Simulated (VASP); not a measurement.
# Co (P6_3/mmc) in VASP: further runs, part 2 of 2

VASP 6.6.1. The steps go on from the part before.

## 3. Single point, PBEsol, collinear spin, ferromagnetic start

This run uses another cell than the first one, of 10.01 Å³/atom.

Input file INCAR:

```
SYSTEM = Co
PREC = Accurate
ENCUT = 520
EDIFF = 1E-6
ISMEAR = -1
SIGMA = 0.05
LREAL = .False.
LASPH = .True.
NELM = 150
ALGO = Normal
ISIF = 2
LWAVE = .False.
LCHARG = .False.
ISPIN = 2
MAGMOM = 2 2 2 2
LORBIT = 11
LMAXMIX = 4
GGA = PS
NBANDS = 30
```

Input file KPOINTS:

```
Automatic mesh
0
Gamma
  12 12 4
  0 0 0
```

Input file POSCAR:

```
Co
1.0
    2.4254712103      0.0000000000      0.0000000000
   -1.2127356052      2.1005196843      0.0000000000
    0.0000000000      0.0000000000      7.8566678133
Co
4
Direct
    0.6666666667      0.3333333333      0.7500000000
    0.0000000000      0.0000000000      0.5000000000
    0.3333333333      0.6666666667      0.2500000000
    0.0000000000      0.0000000000      0.0000000000
```

Potentials or basis: VASP PAW PBE potentials, release 64 (Co).

Started as:

```
cat potpaw_PBE.64/Co/POTCAR > POTCAR
mpirun -np 1 vasp_std > vasp.out
```

OUTCAR:

```text
SYSTEM = Co
   PREC = Accurate
   ENCUT = 520
   EDIFF = 1E-6
   ISMEAR = -1
   LREAL = .False.
   LASPH = .True.
   NELM = 150
   ISIF = 2
   ISPIN = 2
   LORBIT = 11
   GGA = PS

 ion  position               nearest neighbor table
   1  0.667  0.333  0.750-   2 2.41   4 2.41   2 2.41   4 2.41   2 2.41   4 2.41
   2  0.000  0.000  0.500-   1 2.41   3 2.41   1 2.41   3 2.41   1 2.41   3 2.41
   3  0.333  0.667  0.250-   2 2.41   4 2.41   2 2.41   4 2.41   2 2.41   4 2.41
   4  0.000  0.000  0.000-   1 2.41   3 2.41   1 2.41   3 2.41   1 2.41   3 2.41

  LATTYP: Found a hexagonal cell.
 ALAT       =     2.4254712103
 C/A-ratio  =     3.2392335889

  Lattice vectors:

 A1 = (   2.4254712103,   0.0000000000,   0.0000000000)
 A2 = (  -1.2127356052,   2.1005196843,   0.0000000000)
 A3 = (   0.0000000000,   0.0000000000,   7.8566678133)

Analysis of symmetry for initial positions (statically):
=====================================================================
 Subroutine PRICEL returns:
 Original cell was already a primitive cell.

 Routine SETGRP: Setting up the symmetry group for a
 hexagonal supercell.

 Subroutine GETGRP returns: Found 24 space group operations
 (whereof 12 operations were pure point group operations)
 out of a pool of 24 trial point group operations.

The static configuration has the point symmetry D_3d.
 The point group associated with its full space group is D_6h.

Analysis of symmetry for dynamics (positions and initial velocities):
=====================================================================
 Subroutine PRICEL returns:
 Original cell was already a primitive cell.

 Routine SETGRP: Setting up the symmetry group for a
 hexagonal supercell.

 Subroutine GETGRP returns: Found 24 space group operations
 (whereof 12 operations were pure point group operations)
 out of a pool of 24 trial point group operations.

The dynamic configuration has the point symmetry D_3d.
 The point group associated with its full space group is D_6h.

Analysis of structural, dynamic, and magnetic symmetry:
=====================================================================
[... 159 lines left out ...]

  energy without entropy =      -30.84678434  energy(sigma->0) =      -30.86352510

 E-fermi :  11.3202     XC(G=0): -14.0646

 val. band max:       11.3064049241   @ k =   0.2500  -0.0000   0.2500
 cond. band min:      11.3233188443   @ k =   0.2500   0.1667   0.2500
 fundamental gap:      0.0169139202
 Fermi energy:        11.3201712999

 spin component 1

 k-point     1 :       0.0000    0.0000    0.0000
  band No.  band energies     occupation
      1       1.7975      1.00000
      2       4.1482      1.00000
      3       4.1710      1.00000
      4       5.7330      1.00000
      5       8.1668      1.00000
      6       8.2014      1.00000
[... 781 lines left out ...]
     29      26.9811      0.00000
     30      27.7038      0.00000

 [... further k-points ...]

 spin component 2

 k-point     1 :       0.0000    0.0000    0.0000
  band No.  band energies     occupation
      1       1.8843      1.00000
      2       4.3156      1.00000
      3       4.3213      1.00000
      4       6.6402      1.00000
      5       9.4501      1.00000
      6       9.5014      1.00000
[... 781 lines left out ...]
     29      27.3990      0.00000
     30      28.1650      0.00000

 [... further k-points ...]
[... 5 lines left out ...]
  --------------------------------------------------------------------------------------
  -------------------------------------------------------------------------------------
  Total        2.2177116      2.2177116      2.2312469     -0.0000000      0.0000000      0.0000000
  in kB       88.7675785     88.7675785     89.3093524     -0.0000000      0.0000000      0.0000000
  external PRESSURE =      88.9481698 kB  Pullay stress =       0.0000000 kB

 VOLUME and BASIS-vectors are now :
 -----------------------------------------------------------------------------
  energy-cutoff  :      520.00
  volume of cell :       40.03
      direct lattice vectors                 reciprocal lattice vectors
     2.425471210  0.000000000  0.000000000     0.412291020  0.238036332  0.000000000
    -1.212735605  2.100519684  0.000000000     0.000000000  0.476072663  0.000000000
     0.000000000  0.000000000  7.856667813     0.000000000  0.000000000  0.127280423

 POSITION                                       TOTAL-FORCE (eV/Angst)
 -----------------------------------------------------------------------------------
      1.21274      0.70017      5.89250         0.000000     -0.000000      0.000000
      0.00000      0.00000      3.92833         0.000000      0.000000     -0.000000
     -0.00000      1.40035      1.96417        -0.000000      0.000000      0.000000
      0.00000      0.00000      0.00000         0.000000      0.000000     -0.000000
 -----------------------------------------------------------------------------------
    total drift:                                0.000000     -0.000000      0.000000

  FREE ENERGIE OF THE ION-ELECTRON SYSTEM (eV)
  ---------------------------------------------------
  free  energy   TOTEN  =       -30.8802658620 eV

  energy  without entropy=      -30.8467843375  energy(sigma->0) =      -30.86352510

 total charge

# of ion       s       p       d       tot
------------------------------------------
    1        0.525   0.602   7.312   8.439
    2        0.525   0.598   7.320   8.444
    3        0.525   0.602   7.312   8.439
    4        0.525   0.598   7.320   8.444
--------------------------------------------------
tot          2.101   2.401  29.265  33.767

 magnetization (x)

# of ion       s       p       d       tot
------------------------------------------
    1       -0.015  -0.049   1.624   1.560
    2       -0.015  -0.047   1.601   1.539
    3       -0.015  -0.049   1.624   1.560
    4       -0.015  -0.047   1.601   1.539
--------------------------------------------------
tot         -0.059  -0.192   6.450   6.198
```

OSZICAR:

```text
N       E                     dE             d eps       ncg     rms          rms(c)
DAV:   1     0.238220729257E+03    0.23822E+03   -0.15445E+04  6992   0.165E+03
DAV:   2    -0.202719604495E+02   -0.25849E+03   -0.24002E+03  6864   0.312E+02
DAV:   3    -0.354031174288E+02   -0.15131E+02   -0.14320E+02  7530   0.102E+02
DAV:   4    -0.356826451989E+02   -0.27953E+00   -0.27913E+00  8576   0.136E+01
DAV:   5    -0.356935606352E+02   -0.10915E-01   -0.10915E-01  9184   0.212E+00    0.245E+01
DAV:   6    -0.315006714164E+02    0.41929E+01   -0.25757E+01  7652   0.766E+01    0.901E+00
DAV:   7    -0.315207697785E+02   -0.20098E-01   -0.53515E+00  7916   0.417E+01    0.131E+01
DAV:   8    -0.314414914896E+02    0.79278E-01   -0.57994E+00  7996   0.477E+01    0.112E+01
DAV:   9    -0.309069831797E+02    0.53451E+00   -0.14610E+00  8654   0.234E+01    0.252E+00
DAV:  10    -0.308814911087E+02    0.25492E-01   -0.12148E-01  8458   0.409E+00    0.788E-01
DAV:  11    -0.308799838804E+02    0.15072E-02   -0.10472E-02  8224   0.895E-01    0.404E-01
DAV:  12    -0.308801243450E+02   -0.14046E-03   -0.92126E-04 10590   0.354E-01    0.144E-01
DAV:  13    -0.308802869397E+02   -0.16259E-03   -0.25912E-04  9158   0.175E-01    0.998E-02
DAV:  14    -0.308802628029E+02    0.24137E-04   -0.13824E-04  8224   0.224E-01    0.239E-02
DAV:  15    -0.308802671830E+02   -0.43801E-05   -0.12994E-05  9602   0.382E-02    0.239E-02
DAV:  16    -0.308802658372E+02    0.13457E-05   -0.91153E-06  7032   0.596E-02    0.409E-03
DAV:  17    -0.308802658620E+02   -0.24707E-07   -0.42462E-07  3744   0.728E-03
   1 F= -.30880266E+02 E0= -.30863525E+02  d E =-.334815E-01  mag=     6.2009
```

stdout:

```text
POSCAR found type information on POSCAR Co
 POSCAR found :  1 types and       4 ions
 scaLAPACK will be used
 -----------------------------------------------------------------------------
|                                                                             |
|                                                                             |
|     You enforced a specific xc type in the INCAR file but a different       |
|     I HOPE YOU KNOW WHAT YOU ARE DOING!                                     |
|                                                                             |
 -----------------------------------------------------------------------------

 LDA part: xc-table for (Slater+PW92), standard interpolation
 POSCAR, INCAR and KPOINTS ok, starting setup
 FFT: planning ... GRIDC
 FFT: planning ... GRID_SOFT
 FFT: planning ... GRID
 WAVECAR not read
 entering main loop
```

It took 2.7 min on 1 thread of Intel Xeon 6975P-C (Granite Rapids), shared host; peak memory 0.22 GiB.

What came out:

```
Free energy                                           : -30.8803 eV
Pressure                                              : 8.9 GPa
Net moment                                            : 6.20 μB per cell
Site moments                                          : Co +1.56, +1.54 (each value once) μB
Valence electrons inside the program's atomic spheres : Co 8.44
```

Caveat: the cell stands under pressure; the PAW data sets were made with another functional, which shifts forces and pressure a little.
